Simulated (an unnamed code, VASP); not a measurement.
Two plane-wave programs on Zn2SiN2

```xyz
5
Lattice="1.4324 0.8270 7.7449 -1.4324 0.8270 7.7449 0.0000 -1.6539 7.7449" Properties=species:S:1:pos:R:3 pbc="T T T"
Zn    0.0000    0.0000   16.5057
Zn    0.0000    0.0000    6.7291
Si    0.0000    0.0000   11.6174
N     0.0000    0.0000    4.8376
N     0.0000    0.0000   18.3971
```

Alike in both runs: functional PBE; k mesh 18 × 18 × 18; occupations gaussian, width 0.1 eV; no spin polarisation.

The unnamed code relaxed the structure, and its values are those at the end. VASP's run is a single point on that final structure, the one shown.

|  | VASP | unnamed code |
| --- | --- | --- |
| version | VASP 6.6.1 | unnamed code |
| potentials or method | VASP PAW PBE potentials, release 64 (Zn, Si, N) | scalar-relativistic, plane waves, PAW |
| plane-wave cutoff (eV) | 520 | 420 |
| valence electrons in the cell | 38 | 38 |

VASP gave:

- gap on the k mesh at the Fermi level (eV): none
- pressure (GPa): 0.4
- rms of the force components (eV/Å): 0.037

**Question.** Estimate the unnamed code's values.

**Answer.** gap on the k mesh at the Fermi level (eV): none; pressure (GPa): 0.0; rms of the force components (eV/Å): 0.000.

A gap of «none» marks a metal or a gap that the smearing closes. The functional is the same, so the differences come from potentials, cutoffs and numerics.

Run times:

- unnamed code: 269 s of wall time on 1 thread of an Arm Neoverse V2, started by `dft run input.yaml --threads 1 --pin off --max-ram 2560MiB --backend cpu --events-out ev --progress --plain --runs-dir out`.

Each time is that of a single run on a host shared with other jobs, which can slow it. The unnamed code's time covers its whole relaxation, of 6 steps. The unnamed code was a development build. These times show the scale of the cost.
